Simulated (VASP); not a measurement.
Input of a VASP 6.6.1 run:

File INCAR:

```
SYSTEM = LiH
ALGO = Normal
EDIFF = 1E-6
ENCUT = 650
GGA = PE
GGA_COMPAT = .FALSE.
ISIF = 2
ISMEAR = 0
ISYM = 0
LASPH = .TRUE.
LCHARG = .TRUE.
LELF = .TRUE.
LREAL = .FALSE.
LVHAR = .TRUE.
LWAVE = .FALSE.
NBANDS = 9
NELM = 120
PREC = Accurate
SIGMA = 0.01
```

Contents of KPOINTS:

```
k-points
0
G
  1 1 1
  0 0 0
```

Contents of POSCAR:

```
LiH
1.0
    9.0000000000      0.0000000000      0.0000000000
    0.0000000000      9.0000000000      0.0000000000
    0.0000000000      0.0000000000     13.7940000000
Li H
1 1
Direct
    0.5000000000      0.5000000000      0.3262458814
    0.5000000000      0.5000000000      0.6737541186
```

Potentials or basis: VASP PAW PBE potentials, release 64 (Li_sv, H).

The run is started by

```console
$ cat potpaw_PBE.64/Li_sv/POTCAR potpaw_PBE.64/H/POTCAR > POTCAR
$ mpirun -np 1 vasp_gam > vasp.out
```

Question: Predict the largest force.

Answer: 0.296 eV/Å.

Question: Predict the gap between the frontier levels.

Answer: 0.24 eV.

Forces in eV/Å, atoms in the order of the input:
```
Li   0.000  0.000  0.296
H    0.000  0.000 -0.296
```

The PBE single point behind this (2 atoms in its input) took 8.4 min on one MPI rank of Intel Xeon 8259CL. The host was shared with other jobs, which can slow a run.
